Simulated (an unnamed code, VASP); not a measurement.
**As2Se: VASP beside the unnamed code**

```
As Se
1.0
    -3.52942    3.52942    2.65357
     3.52942   -3.52942    2.65357
     3.52942    3.52942   -2.65357
As Se
4 2
Direct
  0.87500 0.12500 0.75000
  0.37500 0.12500 0.25000
  0.87500 0.62500 0.75000
  0.87500 0.12500 0.25000
  0.50000 0.50000 0.00000
  0.25000 0.75000 0.50000
```

Alike in both runs: task relaxation of cell and atoms; functional PBE; dispersion D4; k mesh 8 × 8 × 8; occupations gaussian, width 0.1 eV; no spin polarisation.

```csv
,VASP,unnamed code
version,VASP 6.6.1,unnamed code
potentials or method,"VASP PAW PBE potentials, release 64 (As, Se)","scalar-relativistic, plane waves, PAW"
plane-wave cutoff (eV),600,420
valence electrons in the cell,32,92
```

|  | VASP | unnamed code | unnamed code less VASP |
| --- | --- | --- | --- |
| gap on the k mesh at the Fermi level, each at its own relaxed structure (eV) | none | none | - |
| relaxed volume (Å³/atom) | 21.12 | 21.07 | -0.051 |
| relaxed length of the cell vector where the two differ most in proportion (Å) | 5.570 | 5.566 | -0.0046 |

A gap of «none» marks a metal or a gap that the smearing closes. VASP's potentials hold 32 valence electrons a cell and the unnamed code's 92, so a difference there can come from the potentials and not from the codes.

How long it took:

|  | VASP | unnamed code |
| --- | --- | --- |
| wall time | not given | 119 s |
| run on | 1 core | 1 thread |
| processor | Intel Xeon 6975P-C (Granite Rapids) | Intel Xeon at 2.7 GHz |
| launch command | `mpirun -np 1 vasp_std > vasp.out` | `dft run input.yaml --threads 1 --pin off --max-ram 2560MiB --backend cpu --events-out ev --progress --plain --runs-dir out` |

Each run was timed once on a host shared with other jobs, which can slow it. The unnamed code's time covers its whole relaxation, of 5 steps. The unnamed code was a development build.
